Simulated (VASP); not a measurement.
Here is a VASP 6.6.1 calculation.

Contents of INCAR:

```
PREC = Accurate
ENCUT = 520
EDIFF = 1E-6
ISMEAR = 0
SIGMA = 0.02
LREAL = False
LASPH = True
NELM = 120
ALGO = Normal
ISIF = 2
LWAVE = False
LCHARG = False
LDIPOL = True
IDIPOL = 3
DIPOL = 0.5 0.5 0.500
GGA = PE
IVDW = 12
NBANDS = 15
GGA_COMPAT = False
NELMDL = -8
```

Contents of KPOINTS:

```
regular mesh
0
Gamma
  12 12 1
```

The input POSCAR:

```
SiO2
1.0
    2.6149857157      0.0000000000      0.0000000000
   -1.3074928578      2.2646440603      0.0000000000
    0.0000000000      0.0000000000     32.0000000000
Si O
1 2
Direct
    0.0000000000      0.0000000000      0.5000000000
    0.3333333333      0.6666666667      0.5339521315
    0.3333333333      0.6666666667      0.4660478685
```

Potentials or basis: VASP PAW PBE potentials, release 64 (Si, O).

The run is started by

```console
$ cat potpaw_PBE.64/Si/POTCAR potpaw_PBE.64/O/POTCAR > POTCAR
$ mpirun -np 1 vasp_std > vasp.out
```

(1) Predict the largest force.

(2) Predict the band gap on the k mesh.

(3) What does it give for the dispersion energy per atom?

## Answers

(1) 0.045 eV/Å.

(2) 3.36 eV (least direct gap 4.00 eV).

(3) -0.134 eV.

Cost: the PBE+D3(BJ) single point behind this (3 atoms in its input) took 2.1 min on one MPI rank of Intel Xeon 8259CL. The host was shared, so the time is rough.
